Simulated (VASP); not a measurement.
Set up this calculation in VASP 6.6.1, as the native input.

| Quantity | Value |
| --- | --- |
| Task | single point |
| Functional | r2SCAN |
| Potentials or basis | VASP PAW PBE potentials, release 64 (As) |
| Cutoff | 440 eV |
| k mesh | 12 × 12 × 1 |
| Occupations | gaussian, width 0.03 eV |
| Spin | no spin polarisation |
| Dipole correction | yes |
| Further INCAR settings | ALGO = Normal; EDIFF = 1e-06; NBANDS = 12 |

System: As, a sheet with vacuum.

```
As
1.0
     3.57362    0.00000    0.00000
    -1.78681    3.09485    0.00000
     0.00000    0.00000   26.60000
As
2
Direct
  0.33333 0.66667 0.26376
  0.66667 0.33333 0.31519
```

The input as run:

POSCAR

```
As
1.0
    3.5736233881      0.0000000000      0.0000000000
   -1.7868116940      3.0948486376      0.0000000000
    0.0000000000      0.0000000000     26.6000000028
As
2
Direct
    0.3333333333      0.6666666667      0.2637551502
    0.6666666667      0.3333333333      0.3151922182
```

INCAR.step1

```
PREC = Accurate ; ENCUT = 440
ISMEAR = 0 ; SIGMA = 0.03
LREAL = F ; LASPH = T
NELM = 120 ; LDIPOL = T
IDIPOL = 3 ; DIPOL = 0.5 0.5 0.289
NBANDS = 12 ; GGA = PE
ALGO = Normal ; EDIFF = 1E-5
LWAVE = T ; LCHARG = F
GGA_COMPAT = F ; NELMDL = -8
```

INCAR.step2

```
PREC = Accurate ; ENCUT = 440
EDIFF = 1E-6 ; ISMEAR = 0
SIGMA = 0.03 ; LREAL = F
LASPH = T ; NELM = 120
ALGO = Normal ; ISIF = 2
LWAVE = F ; LCHARG = F
LDIPOL = T ; IDIPOL = 3
DIPOL = 0.5 0.5 0.289 ; METAGGA = R2SCAN
LMIXTAU = T ; NBANDS = 12
ISTART = 1 ; GGA_COMPAT = F
```

KPOINTS

```
regular mesh
0
Gamma
  12 12 1
```

Potentials or basis: VASP PAW PBE potentials, release 64 (As).

The run is started by

```console
$ cat potpaw_PBE.64/As/POTCAR > POTCAR
$ cp INCAR.step1 INCAR
$ mpirun -np 1 vasp_std > vasp.out
$ cp INCAR.step2 INCAR
$ mpirun -np 1 vasp_std > vasp.out
```

It gave:

```yaml
Largest_force: 0.079 eV/Å
Band_gap_on_the_k_mesh: 1.99 eV (least direct gap 2.43 eV)
```

Caveat: the PAW data sets were made with another functional, which shifts forces and pressure a little.

Run time: 5.1 min on 1 thread of Intel Xeon 8481C (shared host), peak memory 0.37 GiB.
